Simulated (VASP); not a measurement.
## WS2: single point with PBEsol+D4

WS2, a slab with vacuum:

```
CELL_PARAMETERS angstrom
3.13074 0.00000 0.00000
-1.56537 2.71130 0.00000
0.00000 0.00000 25.10268
ATOMIC_POSITIONS crystal
S 0.33333 0.66667 0.58737
S 0.33333 0.66667 0.71374
W 0.00000 0.00000 0.65126
```

```yaml
Program: VASP 6.6.1
Task: single point
Functional: PBEsol
Dispersion: D4
Potentials_or_basis: VASP PAW PBE potentials, release 64 (S, W_sv)
Cutoff: 400 eV
k_mesh: 12 × 12 × 1
Occupations: gaussian, width 0.04 eV
Spin: no spin polarisation
```

The largest force is 0.585 eV/Å. The band gap on the k mesh is 1.93 eV (least direct gap 2.05 eV) and the dispersion energy per atom is -0.175 eV.

Forces in eV/Å, atoms in the order of the input:
```
S    0.000  0.000  0.585
S    0.000  0.000 -0.002
W    0.000  0.000 -0.583
```

Levels at points of the mesh, in eV from the valence-band top:
```csv
k point,band 11,band 12,band 13,band 14,band 15,band 16
"(0.00, 0.00, 0.00)",-1.47,-1.47,-0.26,2.99,2.99,3.16
"(0.50, 0.00, 0.00)",-2.28,-1.11,-0.99,3.09,3.42,4.05
```

It took 2.4 min on 1 thread of Intel(R) Xeon(R) Processor (Emerald Rapids), on a shared host, peak memory 0.25 GiB.

Caveat: the PAW data sets were made with another functional, which shifts forces and pressure a little; spin-orbit coupling is left out, which moves the levels of the heavy elements.
